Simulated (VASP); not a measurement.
# Ti in VASP: notebook, part 3 of 3

VASP 6.6.1. The steps go on from the part before.

### 4 Single point, PBE

Contents of INCAR:

```
SYSTEM = Ti
  PREC = Accurate
  ENCUT = 520
  EDIFF = 1E-6
  ISMEAR = -1
  SIGMA = 0.05
  LREAL = Auto
  LASPH = .True.
  NELM = 80
  ALGO = Normal
  ISIF = 2
  LWAVE = .False.
  LCHARG = .False.
  GGA = PE
  NBANDS = 149
  ISYM = 0
```

Contents of KPOINTS:

```
Automatic mesh
0
Gamma
  1 1 1
  0.25 0.25 0.25
```

Contents of POSCAR:

```
Ti
1.0
    7.4036360000      0.0242520000     -0.1156530000
    0.0242520000      7.2584860000     -0.3764210000
   -0.1156530000     -0.3764210000      7.4221130000
Ti
22
Direct
    0.5907667275      0.0284545659      0.1903356686
    0.6542169795      0.8032673398      0.5095087951
    0.2744962809      0.4652029431      0.7863751839
    0.6012908296      0.2919336144      0.9266288497
    0.9253713290      0.8550377921      0.2326170662
    0.0877393368      0.9445976684      0.5794012725
    0.1820255990      0.5219378747      0.1434490668
    0.9700528376      0.5348950196      0.5074869163
    0.0973519925      0.7895231385      0.8936234384
    0.4532890906      0.7804094109      0.8555153679
    0.3223140235      0.6417286566      0.4925156389
    0.7739861825      0.5926708832      0.8321826400
    0.4417591489      0.0823086855      0.6390849194
    0.8016563782      0.1522258702      0.5234780149
    0.2193866826      0.2412834119      0.4071208389
   -0.0241978086      0.2718500116      0.7990033976
    0.5855584916      0.6084821871      0.1679752207
    0.2257202075      0.1330660565      0.0051306248
    0.8105843411      0.9684668954      0.8679210069
    0.6118873723      0.4069040859      0.4712598492
    0.8976477702      0.2576381302      0.1760489311
    0.3027142886      0.8801536922      0.2560927257
```

Potentials or basis: VASP PAW PBE potentials, release 64 (Ti_sv).

On the command line:

```bash
> cat potpaw_PBE.64/Ti_sv/POTCAR > POTCAR
> mpirun -np 1 vasp_std > vasp.out
```

OUTCAR:

```text
SYSTEM = Ti
   PREC = Accurate
   ENCUT = 520
   EDIFF = 1E-6
   ISMEAR = -1
   LREAL = Auto
   LASPH = .True.
   NELM = 80
   ISIF = 2
   GGA = PE
   ISYM = 0

 ion  position               nearest neighbor table
   1  0.591  0.028  0.190-  22 2.48   5 2.79  21 2.84   4 2.88
   2  0.654  0.803  0.510-  13 2.68  11 2.73  14 2.76  17 2.81  20 2.88
   3  0.274  0.465  0.786-  16 2.64  10 2.65  11 2.68   9 2.75   7 2.75
   4  0.601  0.292  0.927-  12 2.71  13 2.74  17 2.77  19 2.81  21 2.85   1 2.88
   5  0.925  0.855  0.233-   1 2.79  22 2.80   6 2.83   9 2.85
   6  0.088  0.945  0.579-  14 2.64   9 2.69  15 2.81  13 2.82   5 2.83  11 2.83  16 2.88  22 2.92

   7  0.182  0.522  0.143-   3 2.75  22 2.80  11 2.82   9 2.88  21 2.89
   8  0.970  0.535  0.507-  11 2.74  20 2.81  12 2.85  15 2.87
   9  0.097  0.790  0.894-  19 2.49  10 2.66   6 2.69  18 2.72   3 2.75  12 2.80   5 2.85   7 2.88

  10  0.453  0.780  0.856-   3 2.65   9 2.66  12 2.73  13 2.85  17 2.89  11 2.92
  11  0.322  0.642  0.493-  22 2.59   3 2.68   2 2.73  20 2.73   8 2.74   7 2.82   6 2.83  10 2.92

  12  0.774  0.593  0.832-   4 2.71  10 2.73  19 2.73  16 2.75   9 2.80   8 2.85  17 2.89
  13  0.442  0.082  0.639-   2 2.68  15 2.69   4 2.74   6 2.82  10 2.85  14 2.89
  14  0.802  0.152  0.523-  20 2.37  16 2.47   6 2.64   2 2.76  21 2.88  13 2.89
  15  0.219  0.241  0.407-  13 2.69   6 2.81  22 2.82   8 2.87  21 2.90
  16  0.976  0.272  0.799-  14 2.47  18 2.63  19 2.63   3 2.64  12 2.75   6 2.88  21 2.89
  17  0.586  0.608  0.168-   4 2.77   2 2.81  20 2.81  12 2.89  10 2.89  22 2.91
  18  0.226  0.133  0.005-  16 2.63   9 2.72  22 2.79  21 2.87
  19  0.811  0.968  0.868-   9 2.49  16 2.63  12 2.73   4 2.81
  20  0.612  0.407  0.471-  14 2.37  11 2.73  17 2.81   8 2.81   2 2.88
  21  0.898  0.258  0.176-   1 2.84   4 2.85  18 2.87  14 2.88  16 2.89   7 2.89  15 2.90
  22  0.303  0.880  0.256-   1 2.48  11 2.59  18 2.79   7 2.80   5 2.80  15 2.82  17 2.91   6 2.92

IMPORTANT INFORMATION: All symmetrisations will be switched off!
NOSYMM: (Re-)initialisation of all symmetry stuff for point group C_1.

----------------------------------------------------------------------------------------

                                     Primitive cell

  volume of cell :     397.7099

  direct lattice vectors                    reciprocal lattice vectors
     7.403636000  0.024252000 -0.115653000     0.135102507 -0.000343132  0.002087795
     0.024252000  7.258486000 -0.376421000    -0.000343132  0.138133954  0.007000276
    -0.115653000 -0.376421000  7.422113000     0.002087795  0.007000276  0.135120081

  length of vectors
     7.404578975  7.268280398  7.432552036     0.135119073  0.138311644  0.135317401

  position of ions in fractional coordinates (direct lattice)
     0.590766727  0.028454566  0.190335669
     0.654216979  0.803267340  0.509508795
     0.274496281  0.465202943  0.786375184
     0.601290830  0.291933614  0.926628850
     0.925371329  0.855037792  0.232617066
     0.087739337  0.944597668  0.579401273
[... 14 lines left out ...]
     0.897647770  0.257638130  0.176048931
     0.302714289  0.880153692  0.256092726

  ion indices of the primitive-cell ions
   primitive index   ion index
                 1           1
                 2           2
                 3           3
                 4           4
                 5           5
                 6           6
[... 14 lines left out ...]
                21          21
                22          22

----------------------------------------------------------------------------------------

 KPOINTS: Automatic mesh

Automatic generation of k-mesh.
 Grid dimensions read from file:
 generate k-points for:    1    1    1

 Generating k-lattice:

  Cartesian coordinates                     Fractional coordinates (reciprocal lattice)
     0.135102507 -0.000343132  0.002087795     1.000000000  0.000000000  0.000000000
    -0.000343132  0.138133954  0.007000276    -0.000000000  1.000000000  0.000000000
     0.002087795  0.007000276  0.135120081     0.000000000  0.000000000  1.000000000

  Length of vectors
     0.135119073  0.138311644  0.135317401

  Shift w.r.t. Gamma in fractional coordinates (k-lattice)
     0.250000000  0.250000000  0.250000000

 Subroutine IBZKPT returns following result:
 ===========================================

 Found      1 irreducible k-points:

 Following reciprocal coordinates:
            Coordinates               Weight
  0.250000  0.250000  0.250000      2.000000
   k-points           NKPTS =      1   k-points in BZ     NKDIM =      1   number of bands    NBANDS=    149
   number of dos      NEDOS =    301   number of ions     NIONS =     22
   total plane-waves  NPLWV = 169344
   dimension x,y,z NGX =    56 NGY =   54 NGZ =   56
   dimension x,y,z NGXF=   112 NGYF=  108 NGZF=  112
   ions per type =              22
   NGX,Y,Z   is equivalent  to a cutoff of  12.57, 12.35, 12.53 a.u.
   NGXF,Y,Z  is equivalent  to a cutoff of  25.15, 24.70, 25.05 a.u.
 SYSTEM =  Ti
   PREC   = accura    normal or accurate (medium, high low for compatibility)
   ISTART =      0    job   : 0-new  1-cont  2-samecut
   ICHARG =      2    charge: 1-file 2-atom 10-const
   ISPIN  =      1    spin polarized calculation?
   LNONCOLLINEAR =      F non collinear calculations
   LSORBIT =      F    spin-orbit coupling
   LASPH  =      T    aspherical Exc in radial PAW
   ENCUT  =  520.0 eV  38.22 Ry    6.18 a.u.  13.77 13.51 13.82*2*pi/ulx,y,z
   NELM   =     80;   NELMIN=  2; NELMDL= -5     # of ELM steps
   EDIFF  = 0.1E-05   stopping-criterion for ELM
   LREAL  =      T    real-space projection
   EDIFFG = 0.1E-04   stopping-criterion for IOM
   NSW    =      0    number of steps for IOM
   IBRION =     -1    ionic relax: 0-MD 1-quasi-New 2-CG
   NFREE  =      0    steps in history (QN), initial steepest desc. (CG)
   ISIF   =      2    stress and relaxation
   ISYM   =      0    0-nonsym 1-usesym 2-fastsym
   POTIM  = 0.5000    time-step for ionic-motion
   TEBEG  =    0.0;   TEEND  =   0.0 temperature during run
   PSTRESS=    0.0 pullay stress
   NELECT =     264.0000    total number of electrons
   NUPDOWN=      -1.0000    fix difference up-down
   EMIN   =  10.00;   EMAX   =-10.00  energy-range for DOS
   EFERMI =   0.00;   METHOD = LEGACY
   ISMEAR =    -1;   SIGMA  =   0.05  broadening in eV -4-tet -1-fermi 0-gaus
   EFERMI_NEDOS =   21; number of points for ismear=-14 and -15
   IALGO  =     38    algorithm
   IMIX   =      4    mixing-type and parameters
     AMIX     =   0.40;   BMIX     =  1.00
     AMIX_MAG =   1.60;   BMIX_MAG =  1.00
  volume/ion in A,a.u.               =      18.08       121.99
  Fermi-wavevector in a.u.,A,eV,Ry     =   1.428085  2.698689 27.748077  2.039426
  Thomas-Fermi vector in A             =   2.548185
   LORBIT       =      0    0 simple, 1 ext, 2 COOP (PROOUT), +10 PAW based schemes
   GGA     = PE    functional components
   LHFCALC =     F    Hartree Fock is set to
   AEXX    =    0.0000 exact exchange contribution
   IVDW    =     0    specifies the selected vdW correction
   LEPSILON=     F    determine dielectric tensor
   LRPA    =     F    only Hartree local field effects (RPA)
 non-spin polarized calculation
  energy-cutoff  :      520.00
  volume of cell :      397.71
 maximum number of plane-waves:     10712
 NGX is ok and might be reduce to    56

 number of electron     264.0000005 magnetization

 Free energy of the ion-electron system (eV)
  ---------------------------------------------------
  ext. energy  EPLUGINS =         0.00000000
  ---------------------------------------------------
  free energy    TOTEN  =      -167.91259326 eV

  energy without entropy =     -167.67580381  energy(sigma->0) =     -167.79419853

 E-fermi :   7.6949     XC(G=0): -11.2624

 val. band max:        7.6352240543   @ k =   0.2500   0.2500   0.2500
 cond. band min:       7.7360172016   @ k =   0.2500   0.2500   0.2500
 fundamental gap:      0.1007931473
 Fermi energy:         7.6949494710

 k-point     1 :       0.2500    0.2500    0.2500
  band No.  band energies     occupation
      1     -49.1502      2.00000
      2     -49.1090      2.00000
      3     -49.0940      2.00000
      4     -49.0604      2.00000
      5     -49.0376      2.00000
      6     -49.0150      2.00000
[... 136 lines left out ...]
    143       8.2831      0.00002
    144       8.3263      0.00001
 [bands above 144 left out]

------------------------ aborting loop because EDIFF is reached ----------------------------------------

  FORCE on cell =-STRESS in cart. coord.  units (eV):
  Direction    XX          YY          ZZ          XY          YZ          ZX
  --------------------------------------------------------------------------------------
  -------------------------------------------------------------------------------------
  Total       -3.1518951     -4.8052505     -6.1374435      1.6539931     -3.6532642      3.0121618
  in kB      -12.6974315    -19.3579858    -24.7247344      6.6631230    -14.7172008     12.1345150
  external PRESSURE =     -18.9267173 kB  Pullay stress =       0.0000000 kB

 VOLUME and BASIS-vectors are now :
 -----------------------------------------------------------------------------
  energy-cutoff  :      520.00
  volume of cell :      397.71
      direct lattice vectors                 reciprocal lattice vectors
     7.403636000  0.024252000 -0.115653000     0.135102507 -0.000343132  0.002087795
     0.024252000  7.258486000 -0.376421000    -0.000343132  0.138133954  0.007000276
    -0.115653000 -0.376421000  7.422113000     0.002087795  0.007000276  0.135120081

 POSITION                                       TOTAL-FORCE (eV/Angst)
 -----------------------------------------------------------------------------------
      4.35250      0.14922      1.33366        -0.177589      0.050905      0.189856
      4.80414      5.65458      3.40360         0.562652     -0.394746     -0.189489
      1.95261      3.08732      5.62971         0.133405     -0.917605     -0.427092
      4.35165      1.78478      6.69811        -0.282139     -0.131097     -0.511873
      6.84495      6.14116      1.29763         0.096333     -0.067781     -0.022217
      0.60549      6.64038      3.93467         0.065053     -0.125551      0.107443
[... 14 lines left out ...]
      6.63174      1.82556      1.10586        -0.045152     -0.086074      0.196713
      2.23291      6.29953      1.53443        -0.249995      0.109128     -0.016152
 -----------------------------------------------------------------------------------
    total drift:                               -0.038530     -0.006618     -0.011274

  FREE ENERGIE OF THE ION-ELECTRON SYSTEM (eV)
  ---------------------------------------------------
  free  energy   TOTEN  =      -167.9125932645 eV

  energy  without entropy=     -167.6758038052  energy(sigma->0) =     -167.79419853
```

It took 92 s on 1 thread of Intel Xeon 6975P-C (Granite Rapids), shared host; peak memory 0.41 GiB.

Results:

- Free energy: -167.9126 eV
- Pressure: -1.9 GPa
- Largest force: 1.029 eV/Å

Forces on the atoms (eV/Å):
```
Ti  -0.178  0.051  0.190
Ti   0.563 -0.395 -0.189
Ti   0.133 -0.918 -0.427
Ti  -0.282 -0.131 -0.512
Ti   0.096 -0.068 -0.022
Ti   0.065 -0.126  0.107
Ti  -0.126 -0.194 -0.015
Ti  -0.218  0.196 -0.121
Ti   0.523 -0.783  0.141
Ti   0.082  0.601  0.638
Ti   0.252 -0.226  0.115
Ti   0.297 -0.454 -0.062
Ti  -0.514 -0.037  0.102
Ti  -0.150 -0.636 -0.174
Ti  -0.156  0.894 -0.130
Ti   0.508  0.842  0.090
Ti   0.147  0.082  0.399
Ti   0.868  0.458 -0.312
Ti  -0.883  0.279 -0.110
Ti  -0.732  0.540  0.112
Ti  -0.045 -0.086  0.197
Ti  -0.250  0.109 -0.016
```

Caveat: the k points lie up to 0.87 Å⁻¹ apart, too coarse for converged energies, forces and pressures; the atoms stand as in a frame of molecular dynamics.

### 5 Single point, PBE

Contents of INCAR:

```
PREC = Accurate
ENCUT = 520
EDIFF = 1E-6
ISMEAR = -1
SIGMA = 0.181
LREAL = Auto
LASPH = T
NELM = 60
ALGO = Normal
ISIF = 2
LWAVE = F
LCHARG = T
GGA = PE
LELF = T
LVHAR = T
NBANDS = 149
```

Contents of KPOINTS:

```
Automatic mesh
0
Gamma
  3 3 3
```

Contents of POSCAR:

```
Ti
1.0
    7.4036360000      0.0242520000     -0.1156530000
    0.0242520000      7.2584860000     -0.3764210000
   -0.1156530000     -0.3764210000      7.4221130000
Ti
22
Direct
    0.5975700514      0.0536364516      0.1510084844
    0.6343711365      0.8325592449      0.5774452266
    0.3097503247      0.4747294835      0.8656451004
    0.6077398832      0.3013278050      0.9613048957
    0.8831299310      0.8272981610      0.3716200270
    0.0627094041      0.9299453493      0.6475139604
    0.1581867165      0.5646737798      0.2032547889
    0.0006942314      0.5273168065      0.4709075604
    0.1205217981      0.8219523508      0.9803816030
    0.4931990069      0.7539157053      0.8700909591
    0.3411199500      0.6566759947      0.4806860552
    0.7842792717      0.5386148503      0.7557712056
    0.4166112102      0.1100777935      0.6413747126
    0.8595683498      0.1799093911      0.5482858991
    0.2126362453      0.1851812584      0.4130627436
    0.0361563538      0.3459085763      0.8430946318
    0.6051240679      0.5749591697      0.1897097813
    0.2620454877      0.1832521546      0.0147296598
    0.8129542478      0.9910863561      0.8790716030
    0.5709212974      0.3626654542      0.4326760496
    0.8700855488      0.2127485652      0.1995764685
    0.3490133044      0.8672168135      0.2274890356
```

On the command line:

```bash
> cat potpaw_PBE.64/Ti_sv/POTCAR > POTCAR
> mpirun -np 1 vasp_std > vasp.out
```

Run time: 1.7 h. Hardware: 1 thread of Intel Xeon 8259CL, shared host; peak memory 0.76 GiB.

Results (log left out):

* Free energy: -162.2064 eV
* Pressure: 3.8 GPa
* Largest force: 3.279 eV/Å
* Band gap on the k mesh: zero (bands 132 and 133 overlap by 0.01 eV)

Forces in eV/Å, atoms in the order of the input:
```
Ti  -0.907 -1.727  1.824
Ti   0.583 -0.347 -1.412
Ti   1.292  1.127 -1.258
Ti   0.466  0.086 -2.012
Ti   0.519  1.005 -3.078
Ti   1.967 -0.954  0.952
Ti  -0.186 -1.417 -1.519
Ti  -1.100 -1.762  1.904
Ti  -1.168 -0.013 -0.766
Ti  -0.224  1.184  0.289
Ti  -0.104  0.034  2.193
Ti  -0.682  1.383  0.212
Ti   0.366 -0.168  1.695
Ti  -1.393  0.185  0.313
Ti  -1.167  1.236 -0.819
Ti  -1.290 -1.120 -0.299
Ti   0.195  1.370  0.059
Ti   0.130 -1.283  0.905
Ti  -0.163  0.133 -0.286
Ti   0.014 -0.274  0.225
Ti   2.489  1.132 -0.020
Ti   0.362  0.191  0.898
```

Stress tensor (GPa, compression positive):
```
 4.83  0.29  0.59
 0.29  2.90 -3.14
 0.59 -3.14  3.57
```

Levels at points of the mesh, in eV from the Fermi level:
```tsv
k point	band 129	band 130	band 131	band 132	band 133	band 134	band 135	band 136
(0.00, 0.00, 0.00)	-0.25	-0.21	-0.12	-0.04	-0.01	0.08	0.12	0.22
```

Caveat: the atoms stand as in a frame of molecular dynamics.

### 6 Summary

| cell | k mesh | smearing | pressure (GPa) | largest force (eV/Å) |
| --- | --- | --- | --- | --- |
| as given, atomic positions A | 1 × 1 × 1, shifted | fermi-dirac 0.181 eV | 2.3 | 3.36 |
| as given, atomic positions B | 1 × 1 × 1, shifted | fermi-dirac 0.181 eV | 3.8 | 3.53 |
| as given, atomic positions C | 1 × 1 × 1, shifted | fermi-dirac 0.05 eV | -1.9 | 1.03 |
| as given, atomic positions B | 3 × 3 × 3 | fermi-dirac 0.181 eV | 3.8 | 3.28 |

Alike in all rows: task single point; level PBE; potentials or basis VASP PAW PBE potentials, release 64 (Ti_sv); no spin polarisation; cutoff (eV) 520.

Caveats: some runs use coarse meshes; the atoms stand as in a frame of molecular dynamics.

Absolute energies hang on the potentials; compare differences alone.
